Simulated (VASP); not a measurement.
# Cl (Cmce) in VASP: further runs

Runs on Cl. Level: PBE. Tasks: single point.

Program: VASP 6.6.1. These are calculated values, not measurements. Logs are shortened: lines on timing, memory, paths and dates and some standing lists are left out, and cuts for length are marked.

### 1 The cell of the first run

It takes space group Cmce (No. 64, orthorhombic). The conventional cell has a = 6.290 Å, b = 4.500 Å, c = 8.210 Å, α = 90.00°, β = 90.00°, γ = 90.00°. Cl (site symmetry m) has 1 Cl at 2.02 Å within 2.7 Å.

### 2 Single point, PBE

INCAR reads:

```
PREC = Accurate
ENCUT = 520
EDIFF = 1E-6
ISMEAR = 0
SIGMA = 0.013000000000000001
LREAL = False
LASPH = True
NELM = 60
ALGO = Normal
ISIF = 2
LWAVE = False
LCHARG = False
GGA = PE
NBANDS = 22
```

KPOINTS reads:

```
regular mesh
0
Gamma
  7 7 4
```

POSCAR reads:

```
Cl
1.0
    3.1450000000     -2.2500000000      0.0000000000
    3.1450000000      2.2500000000      0.0000000000
    0.0000000000      0.0000000000      8.2100000000
Cl
4
Direct
    0.3700000000      0.6300000000      0.4000000000
    0.1300000000      0.8700000000      0.9000000000
    0.6300000000      0.3700000000      0.6000000000
    0.8700000000      0.1300000000      0.1000000000
```

Potentials or basis: VASP PAW PBE potentials, release 64 (Cl).

Run with:

```
$ cat potpaw_PBE.64/Cl/POTCAR > POTCAR
$ mpirun -np 1 vasp_std > vasp.out
```

OUTCAR:

```text
PREC = Accurate
   ENCUT = 520
   EDIFF = 1E-6
   ISMEAR = 0
   LREAL = False
   LASPH = True
   NELM = 60
   ISIF = 2
   GGA = PE

 ion  position               nearest neighbor table
   1  0.370  0.630  0.400-   3 2.02
   2  0.130  0.870  0.900-   4 2.02
   3  0.630  0.370  0.600-   1 2.02
   4  0.870  0.130  0.100-   2 2.02

  LATTYP: Found a base centered orthorhombic cell.
 ALAT       =     4.5000000000
 B/A-ratio  =     1.3977777778
 C/A-ratio  =     1.8244444444

  Lattice vectors:

 A1 = (  -3.1450000000,  -2.2500000000,   0.0000000000)
 A2 = (   3.1450000000,  -2.2500000000,   0.0000000000)
 A3 = (   0.0000000000,   0.0000000000,   8.2100000000)

Analysis of symmetry for initial positions (statically):
=====================================================================
 Subroutine PRICEL returns:
 Original cell was already a primitive cell.

 Routine SETGRP: Setting up the symmetry group for a
 base centered orthorhombic supercell.

 Subroutine GETGRP returns: Found  8 space group operations
 (whereof  4 operations were pure point group operations)
 out of a pool of  8 trial point group operations.

The static configuration has the point symmetry C_2h.
 The point group associated with its full space group is D_2h.

Analysis of symmetry for dynamics (positions and initial velocities):
=====================================================================
 Subroutine PRICEL returns:
 Original cell was already a primitive cell.

 Routine SETGRP: Setting up the symmetry group for a
 base centered orthorhombic supercell.

 Subroutine GETGRP returns: Found  8 space group operations
 (whereof  4 operations were pure point group operations)
 out of a pool of  8 trial point group operations.

The dynamic configuration has the point symmetry C_2h.
 The point group associated with its full space group is D_2h.

 Subroutine INISYM returns: Found  8 space group operations
 (whereof  4 operations are pure point group operations),
 and found     1 'primitive' translations

----------------------------------------------------------------------------------------

                                     Primitive cell

  volume of cell :     116.1920

  direct lattice vectors                    reciprocal lattice vectors
     3.145000000 -2.250000000  0.000000000     0.158982512 -0.222222222  0.000000000
     3.145000000  2.250000000  0.000000000     0.158982512  0.222222222  0.000000000
     0.000000000  0.000000000  8.210000000     0.000000000  0.000000000  0.121802680

  length of vectors
     3.866978795  3.866978795  8.210000000     0.273236445  0.273236445  0.121802680

  position of ions in fractional coordinates (direct lattice)
     0.370000000  0.630000000  0.400000000
     0.130000000  0.870000000  0.900000000
     0.630000000  0.370000000  0.600000000
     0.870000000  0.130000000  0.100000000

  ion indices of the primitive-cell ions
   primitive index   ion index
                 1           1
                 2           2
                 3           3
                 4           4

----------------------------------------------------------------------------------------

 KPOINTS: regular mesh

Automatic generation of k-mesh.
 Grid dimensions read from file:
 generate k-points for:    7    7    4

 Generating k-lattice:

  Cartesian coordinates                     Fractional coordinates (reciprocal lattice)
     0.022711787 -0.031746032  0.000000000     0.142857143  0.000000000  0.000000000
     0.022711787  0.031746032  0.000000000     0.000000000  0.142857143  0.000000000
     0.000000000  0.000000000  0.030450670     0.000000000  0.000000000  0.250000000

  Length of vectors
     0.039033778  0.039033778  0.030450670

  Shift w.r.t. Gamma in fractional coordinates (k-lattice)
     0.000000000  0.000000000  0.000000000

 Subroutine IBZKPT returns following result:
 ===========================================

 Found     48 irreducible k-points:

 Following reciprocal coordinates:
            Coordinates               Weight
  0.000000  0.000000  0.000000      1.000000
  0.142857  0.000000  0.000000      4.000000
  0.285714 -0.000000  0.000000      4.000000
  0.428571 -0.000000  0.000000      4.000000
  0.142857  0.142857  0.000000      2.000000
  0.285714  0.142857  0.000000      4.000000
[... 16 lines left out ...]
  0.428571  0.142857  0.250000      8.000000
 -0.428571  0.142857  0.250000      8.000000
 [... further k-points ...]
   k-points           NKPTS =     48   k-points in BZ     NKDIM =     48   number of bands    NBANDS=     22
   number of dos      NEDOS =    301   number of ions     NIONS =      4
   total plane-waves  NPLWV =  57600
   dimension x,y,z NGX =    30 NGY =   30 NGZ =   64
   dimension x,y,z NGXF=    60 NGYF=   60 NGZF=  128
   ions per type =               4
   NGX,Y,Z   is equivalent  to a cutoff of  12.90, 12.90, 12.96 a.u.
   NGXF,Y,Z  is equivalent  to a cutoff of  25.79, 25.79, 25.92 a.u.
 SYSTEM =  unknown system
   PREC   = accura    normal or accurate (medium, high low for compatibility)
   ISTART =      0    job   : 0-new  1-cont  2-samecut
   ICHARG =      2    charge: 1-file 2-atom 10-const
   ISPIN  =      1    spin polarized calculation?
   LNONCOLLINEAR =      F non collinear calculations
   LSORBIT =      F    spin-orbit coupling
   LASPH  =      T    aspherical Exc in radial PAW
   ENCUT  =  520.0 eV  38.22 Ry    6.18 a.u.   7.19  7.19 15.27*2*pi/ulx,y,z
   NELM   =     60;   NELMIN=  2; NELMDL= -5     # of ELM steps
   EDIFF  = 0.1E-05   stopping-criterion for ELM
   LREAL  =      F    real-space projection
   EDIFFG = 0.1E-04   stopping-criterion for IOM
   NSW    =      0    number of steps for IOM
   IBRION =     -1    ionic relax: 0-MD 1-quasi-New 2-CG
   NFREE  =      0    steps in history (QN), initial steepest desc. (CG)
   ISIF   =      2    stress and relaxation
   ISYM   =      2    0-nonsym 1-usesym 2-fastsym
   POTIM  = 0.5000    time-step for ionic-motion
   TEBEG  =    0.0;   TEEND  =   0.0 temperature during run
   PSTRESS=    0.0 pullay stress
   NELECT =      28.0000    total number of electrons
   NUPDOWN=      -1.0000    fix difference up-down
   EMIN   =  10.00;   EMAX   =-10.00  energy-range for DOS
   EFERMI =   0.00;   METHOD = LEGACY
   ISMEAR =     0;   SIGMA  =   0.01  broadening in eV -4-tet -1-fermi 0-gaus
   EFERMI_NEDOS =   21; number of points for ismear=-14 and -15
   IALGO  =     38    algorithm
   IMIX   =      4    mixing-type and parameters
     AMIX     =   0.40;   BMIX     =  1.00
     AMIX_MAG =   1.60;   BMIX_MAG =  1.00
  volume/ion in A,a.u.               =      29.05       196.03
  Fermi-wavevector in a.u.,A,eV,Ry     =   1.018753  1.925163 14.120900  1.037857
  Thomas-Fermi vector in A             =   2.152228
   LORBIT       =      0    0 simple, 1 ext, 2 COOP (PROOUT), +10 PAW based schemes
   GGA     = PE    functional components
   LHFCALC =     F    Hartree Fock is set to
   AEXX    =    0.0000 exact exchange contribution
   IVDW    =     0    specifies the selected vdW correction
   LEPSILON=     F    determine dielectric tensor
   LRPA    =     F    only Hartree local field effects (RPA)
 non-spin polarized calculation
 Gauss-broadening in eV      SIGMA  =   0.01
  energy-cutoff  :      520.00
  volume of cell :      116.19
 maximum number of plane-waves:      3157
 NGX is ok and might be reduce to    30

 number of electron      27.9999999 magnetization

 Free energy of the ion-electron system (eV)
  ---------------------------------------------------
  ext. energy  EPLUGINS =         0.00000000
  ---------------------------------------------------
  free energy    TOTEN  =        -7.31312778 eV

  energy without entropy =       -7.31312778  energy(sigma->0) =       -7.31312778

 E-fermi :  -0.5500     XC(G=0):  -7.7354

 val. band max:       -0.6244722374   @ k =  -0.4286   0.4286   0.0000
 cond. band min:       1.9161620614   @ k =   0.1429   0.0000   0.0000
 fundamental gap:      2.5406342989
 Fermi energy:        -0.5500202576

 k-point     1 :       0.0000    0.0000    0.0000
  band No.  band energies     occupation
      1     -17.2016      2.00000
      2     -16.9987      2.00000
      3     -13.2256      2.00000
      4     -12.6883      2.00000
      5      -5.9059      2.00000
      6      -5.1082      2.00000
[... 14 lines left out ...]
     21       9.6063      0.00000
     22       9.9346      0.00000

 k-point     2 :       0.1429    0.0000    0.0000
  band No.  band energies     occupation
      1     -17.1660      2.00000
      2     -16.9815      2.00000
      3     -13.2023      2.00000
      4     -12.7214      2.00000
      5      -5.9011      2.00000
      6      -5.1513      2.00000
[... 14 lines left out ...]
     21       9.5104      0.00000
     22       9.9945      0.00000

 k-point     3 :       0.2857   -0.0000    0.0000
  band No.  band energies     occupation
      1     -17.0782      2.00000
      2     -16.9478      2.00000
      3     -13.1384      2.00000
      4     -12.8111      2.00000
      5      -5.8691      2.00000
      6      -5.2939      2.00000
[... 14 lines left out ...]
     21       9.7398      0.00000
     22      10.4761      0.00000

 k-point     4 :       0.4286   -0.0000    0.0000
  band No.  band energies     occupation
      1     -16.9864      2.00000
      2     -16.9391      2.00000
      3     -13.0446      2.00000
      4     -12.9296      2.00000
      5      -5.7552      2.00000
      6      -5.5325      2.00000
[... 14 lines left out ...]
     21      10.1055      0.00000
     22      10.7356      0.00000

 k-point     5 :       0.1429    0.1429    0.0000
  band No.  band energies     occupation
      1     -17.1598      2.00000
      2     -16.9672      2.00000
      3     -13.1947      2.00000
      4     -12.6935      2.00000
      5      -5.8814      2.00000
      6      -5.1462      2.00000
[... 417 lines left out ...]
 k-point    22 :       0.2857    0.1429    0.2500
  band No.  band energies     occupation
      1     -17.0729      2.00000
      2     -16.9566      2.00000
      3     -13.0889      2.00000
      4     -12.7954      2.00000
      5      -5.7744      2.00000
      6      -5.3306      2.00000
[... 14 lines left out ...]
     21       9.8048      0.00000
     22      10.2058      0.00000

 k-point    23 :       0.4286    0.1429    0.2500
  band No.  band energies     occupation
      1     -16.9964      2.00000
      2     -16.9236      2.00000
      3     -13.0460      2.00000
      4     -12.8720      2.00000
      5      -5.7260      2.00000
      6      -5.4306      2.00000
[... 14 lines left out ...]
     21       9.8408      0.00000
     22      10.0212      0.00000

 k-point    24 :      -0.4286    0.1429    0.2500
  band No.  band energies     occupation
      1     -16.9500      2.00000
      2     -16.9373      2.00000
      3     -12.9938      2.00000
      4     -12.9687      2.00000
      5      -5.6091      2.00000
      6      -5.5841      2.00000
[... 14 lines left out ...]
     21       9.9258      0.00000
     22      10.2252      0.00000

 [... further k-points ...]
[... 5 lines left out ...]
  --------------------------------------------------------------------------------------
  -------------------------------------------------------------------------------------
  Total        0.8682538      0.0544270     -0.3077849      0.0000000      0.0000000      0.0000000
  in kB       11.9723931      0.7504971     -4.2440605      0.0000000      0.0000000      0.0000000
  external PRESSURE =       2.8262766 kB  Pullay stress =       0.0000000 kB

 VOLUME and BASIS-vectors are now :
 -----------------------------------------------------------------------------
  energy-cutoff  :      520.00
  volume of cell :      116.19
      direct lattice vectors                 reciprocal lattice vectors
     3.145000000 -2.250000000  0.000000000     0.158982512 -0.222222222  0.000000000
     3.145000000  2.250000000  0.000000000     0.158982512  0.222222222  0.000000000
     0.000000000  0.000000000  8.210000000     0.000000000  0.000000000  0.121802680

 POSITION                                       TOTAL-FORCE (eV/Angst)
 -----------------------------------------------------------------------------------
      3.14500      0.58500      3.28400         0.000000     -0.159690      0.070444
      3.14500      1.66500      7.38900         0.000000      0.159690      0.070444
      3.14500     -0.58500      4.92600         0.000000      0.159690     -0.070444
      3.14500     -1.66500      0.82100         0.000000     -0.159690     -0.070444
 -----------------------------------------------------------------------------------
    total drift:                                0.000000     -0.000000      0.000000

  FREE ENERGIE OF THE ION-ELECTRON SYSTEM (eV)
  ---------------------------------------------------
  free  energy   TOTEN  =        -7.3131277824 eV

  energy  without entropy=       -7.3131277824  energy(sigma->0) =       -7.31312778
```

It took 1.8 min on 1 thread of Intel Xeon 8259CL, shared host; peak memory 0.26 GiB.

What came out:

```
Free energy            : -7.3131 eV
Pressure               : 0.3 GPa
Largest force          : 0.175 eV/Å
Band gap on the k mesh : 2.54 eV (least direct gap 2.59 eV)
```

Forces on the atoms (eV/Å):
```
Cl   0.000 -0.160  0.070
Cl   0.000  0.160  0.070
Cl   0.000  0.160 -0.070
Cl   0.000 -0.160 -0.070
```

Levels at points of the mesh, in eV from the valence-band top:
```tsv
k point	band 11	band 12	band 13	band 14	band 15	band 16	band 17	band 18
(0.00, 0.00, 0.00)	-0.69	-0.40	-0.14	-0.05	2.54	3.11	6.94	7.61
(0.00, 0.00, 0.50)	-0.64	-0.64	-0.10	-0.10	2.74	2.74	7.51	7.51
```

Caveat: this functional lacks dispersion, which holds the molecules together, so the pressure and a relaxed volume are unreliable. A k mesh can miss the band edges.

### 3 Single point, PBE

INCAR reads:

```
ALGO = Normal
EDIFF = 1E-7
ENCUT = 520
GGA = PE
ISIF = 2
ISMEAR = 0
LASPH = T
LCHARG = F
LREAL = F
LWAVE = F
NBANDS = 22
NELM = 60
PREC = Accurate
SIGMA = 0.014
```

KPOINTS reads:

```
k-points
0
Gamma
  7 7 4
```

POSCAR is that of step 2.

Potentials or basis: VASP PAW PBE potentials, release 64 (Cl).

Run with:

```
$ cat potpaw_PBE.64/Cl/POTCAR > POTCAR
$ mpirun -np 1 vasp_std > vasp.out
```

It took 2.1 min on 1 thread of Intel Xeon 8259CL, shared host; peak memory 0.26 GiB.

The run converged. Its results:

```yaml
Free_energy: -7.3131 eV
Pressure: 0.3 GPa
Largest_force: 0.174 eV/Å
Band_gap_on_the_k_mesh: 2.54 eV (least direct gap 2.59 eV)
```

Forces in eV/Å, atoms in the order of the input:
```
Cl   0.000 -0.160  0.070
Cl   0.000  0.160  0.070
Cl   0.000  0.160 -0.070
Cl   0.000 -0.160 -0.070
```

Stress tensor (GPa, compression positive):
```
 1.20  0.00  0.00
 0.00  0.07  0.00
 0.00  0.00 -0.43
```

Levels at points of the mesh, in eV from the valence-band top:
```csv
k point,band 11,band 12,band 13,band 14,band 15,band 16,band 17,band 18
"(0.00, 0.00, 0.00)",-0.69,-0.40,-0.14,-0.05,2.54,3.11,6.94,7.61
"(0.00, 0.00, 0.50)",-0.64,-0.64,-0.10,-0.10,2.74,2.74,7.51,7.51
```

Caveat: this functional lacks dispersion, which holds the molecules together, so the pressure and a relaxed volume are unreliable.

### 4 Single point, PBE

INCAR reads:

```
SYSTEM = Cl
  ALGO = Normal
  EDIFF = 1E-6
  ENCUT = 520
  GGA = PE
  ISIF = 2
  ISMEAR = 0
  LASPH = .True.
  LCHARG = .True.
  LELF = .True.
  LREAL = .False.
  LVHAR = .True.
  LWAVE = .False.
  NBANDS = 22
  NELM = 60
  PREC = Accurate
  SIGMA = 0.016
```

KPOINTS reads:

```
k-points
0
Gamma
  7 7 4
  0 0 0
```

POSCAR is that of step 3.

Run with:

```
$ cat potpaw_PBE.64/Cl/POTCAR > POTCAR
$ mpirun -np 1 vasp_std > vasp.out
```

Wall time 2 min (1 thread of Intel Xeon 8259CL, shared host); peak memory 0.26 GiB.

Results (log left out):

- Free energy: -7.3131 eV
- Pressure: 0.3 GPa
- Largest force: 0.175 eV/Å
- Band gap on the k mesh: 2.54 eV (least direct gap 2.59 eV)

Forces in eV/Å, atoms in the order of the input:
```
Cl   0.000 -0.160  0.070
Cl   0.000  0.160  0.070
Cl   0.000  0.160 -0.070
Cl   0.000 -0.160 -0.070
```

Stress tensor (GPa, compression positive):
```
 1.20  0.00  0.00
 0.00  0.08  0.00
 0.00  0.00 -0.42
```

Levels at points of the mesh, in eV from the valence-band top:
| k point | band 10 | band 11 | band 12 | band 13 | band 14 | band 15 | band 16 | band 17 | band 18 | band 19 |
| --- | --- | --- | --- | --- | --- | --- | --- | --- | --- | --- |
| (0.00, 0.00, 0.00) | -2.14 | -0.69 | -0.40 | -0.14 | -0.05 | 2.54 | 3.11 | 6.94 | 7.61 | 8.88 |
| (0.00, 0.00, 0.50) | -2.14 | -0.64 | -0.64 | -0.10 | -0.10 | 2.74 | 2.74 | 7.51 | 7.51 | 9.70 |

Caveat: this functional lacks dispersion, which holds the molecules together, so the pressure and a relaxed volume are unreliable.

### 5 Overview

```csv
smearing,gap on the mesh (eV),pressure (GPa),largest force (eV/Å)
gaussian 0.013 eV,2.54,0.3,0.17
gaussian 0.014 eV,2.54,0.3,0.17
gaussian 0.016 eV,2.54,0.3,0.17
```

Alike in all rows: task single point; level PBE; potentials or basis VASP PAW PBE potentials, release 64 (Cl); no spin polarisation; cell as given; k mesh 7 × 7 × 4; cutoff (eV) 520.

Caveats: this functional lacks dispersion, which holds the molecules together, so the pressure and a relaxed volume are unreliable.

Absolute energies hang on the potentials; compare differences alone.
